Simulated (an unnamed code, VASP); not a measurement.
# One calculation of HfS2, two programs

File INCAR:

```
SYSTEM = HfS2
  PREC = Accurate
  ENCUT = 400
  EDIFF = 1E-6
  ISMEAR = 0
  SIGMA = 0.02
  LREAL = .FALSE.
  LASPH = .TRUE.
  NELM = 120
  ALGO = Normal
  ISIF = 2
  LWAVE = .FALSE.
  LCHARG = .FALSE.
  LDIPOL = .TRUE.
  IDIPOL = 3
  DIPOL = 0.5 0.5 0.500
  GGA = PE
  IVDW = 12
  NBANDS = 18
  GGA_COMPAT = .FALSE.
  NELMDL = -8
```

Contents of KPOINTS:

```
Automatic mesh
0
G
  9 9 1
  0 0 0
```

The input POSCAR:

```
HfS2
1.0
    3.6910000000      0.0000000000      0.0000000000
   -1.8455000000      3.1964997654      0.0000000000
    0.0000000000      0.0000000000     32.0000000000
Hf S
1 2
Direct
    0.0000000000      0.0000000000      0.5000000000
    0.3333333333      0.6666666667      0.5442968750
    0.6666666667      0.3333333333      0.4557031250
```

Input for the unnamed code:

```yaml
crystal:
  lattice:
    - [3.691, 0.0, 0.0]
    - [-1.8455, 3.1964997654, 0.0]
    - [0.0, 0.0, 32.0]
  atoms:
    - { symbol: Hf, position: [0.0, 0.0, 0.5] }
    - { symbol: S, position: [0.3333333333, 0.6666666667, 0.544296875] }
    - { symbol: S, position: [0.6666666667, 0.3333333333, 0.455703125] }
  periodic: [true, true, false]
basis:
  ecutwfc: 420
kpoints:
  mp_grid: { grid: [9, 9, 1] }
hamiltonian:
  xc: pbe
  pseudopotentials: { kind: paw, paw: { folder: soft_1 } }
  dispersion: d3bj
scf:
  occupations: { method: gaussian, width: 0.02 }
output:
  forces: true
  stress: true
  eigenvalues: true
```

Alike in both runs: task single point; functional PBE; dispersion D3(BJ); k mesh 9 × 9 × 1; occupations gaussian, width 0.02 eV; no spin polarisation.

```csv
,VASP,unnamed code
version,VASP 6.6.1,unnamed code
potentials or method,"VASP PAW PBE potentials, release 64 (Hf_pv, S), cutoff 400 eV","scalar-relativistic, plane waves, PAW"
valence electrons in the cell,22,38
```

|  | VASP | unnamed code | unnamed code less VASP |
| --- | --- | --- | --- |
| gap on the k mesh at the Fermi level (eV) | 1.49 | 1.48 | -0.012 |
| least direct gap on the mesh (eV) | 2.11 | 2.09 | -0.016 |
| rms of the force components (eV/Å) | 0.004 | 0.026 | +0.0213 |

Atom by atom the forces differ by 0.030 eV/Å (rms over components). VASP's potentials hold 22 valence electrons a cell and the unnamed code's 38, so a difference there can come from the potentials and not from the codes.

Neither program's run includes spin-orbit coupling.

Time and hardware:

- unnamed code: 6.3 s of wall time on 1 thread of an Arm Neoverse V2, started by `dft run input.yaml --threads 1 --pin off --max-ram 3072MiB --backend cpu --events-out ev --progress --plain --runs-dir out`.

Each time is that of a single run on a shared host, so it is rough. A time includes anything else that the run computed. The unnamed code was a development build.
